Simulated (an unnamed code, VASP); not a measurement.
## Two plane-wave programs on Si3Sn2

The input INCAR:

```
SYSTEM = Si3Sn2
PREC     = Accurate       ! precision mode
ENCUT    = 500            ! plane-wave cutoff, eV
EDIFF    = 1E-6           ! SCF threshold, eV
ISMEAR   = 0              ! smearing method
SIGMA    = 0.1            ! smearing width, eV
LREAL    = .FALSE.        ! projectors in reciprocal space
LASPH    = .TRUE.         ! aspherical terms in the spheres
NELM     = 120            ! most SCF steps
ALGO     = Normal         ! electronic algorithm
ISIF     = 2              ! what is computed and relaxed
LWAVE    = .FALSE.        ! write WAVECAR
LCHARG   = .FALSE.        ! write CHGCAR
GGA      = RE             ! functional
NBANDS   = 51             ! bands
GGA_COMPAT= .FALSE.
```

KPOINTS

```
regular mesh
0
G
  12 12 2
  0 0 0
```

The input POSCAR:

```
Si3Sn2
1.0
    3.9023811695      0.0000000000      0.0000000000
   -1.9511905847      3.3795612280      0.0000000000
    0.0000000000      0.0000000000     17.8047504304
Si Sn
6 4
Direct
    0.3333333333      0.6666666667      0.4466456029
    0.3333333333      0.6666666667      0.5959805735
    0.3333333333      0.6666666667      0.8341323933
    0.6666666667      0.3333333333      0.1658676067
    0.6666666667      0.3333333333      0.4040194265
    0.6666666667      0.3333333333      0.5533543971
    0.3333333333      0.6666666667      0.0744642822
    0.3333333333      0.6666666667      0.2577032045
    0.6666666667      0.3333333333      0.7422967955
    0.6666666667      0.3333333333      0.9255357178
```

Input for the unnamed code:

```yaml
crystal:
  lattice:
    - [3.9023811695, 0.0, 0.0]
    - [-1.9511905847, 3.379561228, 0.0]
    - [0.0, 0.0, 17.8047504304]
  atoms:
    - { symbol: Si, position: [0.3333333333, 0.6666666667, 0.4466456029] }
    - { symbol: Si, position: [0.3333333333, 0.6666666667, 0.5959805735] }
    - { symbol: Si, position: [0.3333333333, 0.6666666667, 0.8341323933] }
    - { symbol: Si, position: [0.6666666667, 0.3333333333, 0.1658676067] }
    - { symbol: Si, position: [0.6666666667, 0.3333333333, 0.4040194265] }
    - { symbol: Si, position: [0.6666666667, 0.3333333333, 0.5533543971] }
    - { symbol: Sn, position: [0.3333333333, 0.6666666667, 0.0744642822] }
    - { symbol: Sn, position: [0.3333333333, 0.6666666667, 0.2577032045] }
    - { symbol: Sn, position: [0.6666666667, 0.3333333333, 0.7422967955] }
    - { symbol: Sn, position: [0.6666666667, 0.3333333333, 0.9255357178] }
basis:
  ecutwfc: 420
kpoints:
  mp_grid: { grid: [12, 12, 2] }
hamiltonian:
  xc: revpbe
scf:
  occupations: { method: gaussian, width: 0.1 }
  mixing: { algorithm: anderson, beta: 0.3, ndim: 2 }
output:
  forces: true
  eigenvalues: true
  stress: true
```

Alike in both runs: task single point; functional revPBE; k mesh 12 × 12 × 2; occupations gaussian, width 0.1 eV; no spin polarisation.

```csv
,VASP,unnamed code
version,VASP 6.6.1,unnamed code
potentials or method,"VASP PAW PBE potentials, release 64 (Si, Sn_d)","scalar-relativistic, plane waves, PAW"
plane-wave cutoff (eV),500,420
valence electrons in the cell,80,80
```

VASP gave:

| Quantity | Value |
| --- | --- |
| gap on the k mesh at the Fermi level (eV) | none |
| pressure (GPa) | 0.9 |
| rms of the force components (eV/Å) | 0.015 |

Question: Which values does the unnamed code return?

Answer: gap on the k mesh at the Fermi level (eV): none; pressure (GPa): 1.0; rms of the force components (eV/Å): 0.017.

VASP's potentials were made for PBE, not for revPBE. Atom by atom the forces differ by 0.005 eV/Å (rms over components). A gap of «none» marks a metal or a gap that the smearing closes.

Run times:

|  | unnamed code | VASP |
| --- | --- | --- |
| wall time | 37 s | not given |
| run on | 1 thread | 1 core |
| processor | Arm Neoverse V2 | virtual AMD Turin |
| launch command | `dft run input.yaml --threads 1 --pin off --max-ram 2560MiB --backend cpu --events-out ev --progress --plain --runs-dir out` | `mpirun -np 1 vasp_std > vasp.out` |

Each time is that of a single run on a shared host, so it is rough. A time includes anything else that the run computed. The unnamed code was a development build.
